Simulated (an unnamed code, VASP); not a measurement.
## Ca2Ta in VASP and in the unnamed code

```xyz
6
Lattice="0.0000 4.3491 4.3491 4.3491 0.0000 4.3491 4.3491 4.3491 0.0000" Properties=species:S:1:pos:R:3 pbc="T T T"
Ca    5.4363    5.4363    5.4363
Ca    5.4363    3.2618    3.2618
Ca    3.2618    3.2618    5.4363
Ca    3.2618    5.4363    3.2618
Ta    0.0000    0.0000    0.0000
Ta    2.1745    2.1745    2.1745
```

Alike in both runs: functional PBE; k mesh 4 × 4 × 4; occupations gaussian, width 0.1 eV; no spin polarisation.

The unnamed code relaxed the structure, and its values are those at the end. VASP's run is a single point on that final structure, the one shown.

|  | VASP | unnamed code |
| --- | --- | --- |
| version | VASP 6.6.1 | unnamed code |
| potentials or method | VASP PAW PBE potentials, release 64 (Ca_sv, Ta_pv) | scalar-relativistic, plane waves, PAW |
| plane-wave cutoff (eV) | 520 | 420 |
| valence electrons in the cell | 62 | 66 |

```csv
,VASP,unnamed code,unnamed code less VASP
gap on the k mesh at the Fermi level (eV),none,none,-
pressure (GPa),0.0,0.0,-0.01
```

A gap of «none» marks a metal or a gap that the smearing closes. With one functional, cell and mesh, what is left measures potentials, basis and numerics. VASP's potentials hold 62 valence electrons a cell and the unnamed code's 66, so a difference there can come from the potentials and not from the codes.

Neither program's run includes spin-orbit coupling.

Cost of the runs:

|  | VASP | unnamed code |
| --- | --- | --- |
| wall time | not given | 13 s |
| run on | 1 core | 1 thread |
| processor | Intel Xeon 6975P-C (Granite Rapids) | Arm Neoverse V1 |
| launch command | `mpirun -np 1 vasp_std > vasp.out` | `dft run input.yaml --threads 1 --pin off --max-ram 2560MiB --backend cpu --events-out ev --progress --plain --runs-dir out` |

Each run was timed once on a shared host, so it is rough. The unnamed code's time covers its whole relaxation, of 3 steps. The unnamed code was a development build.
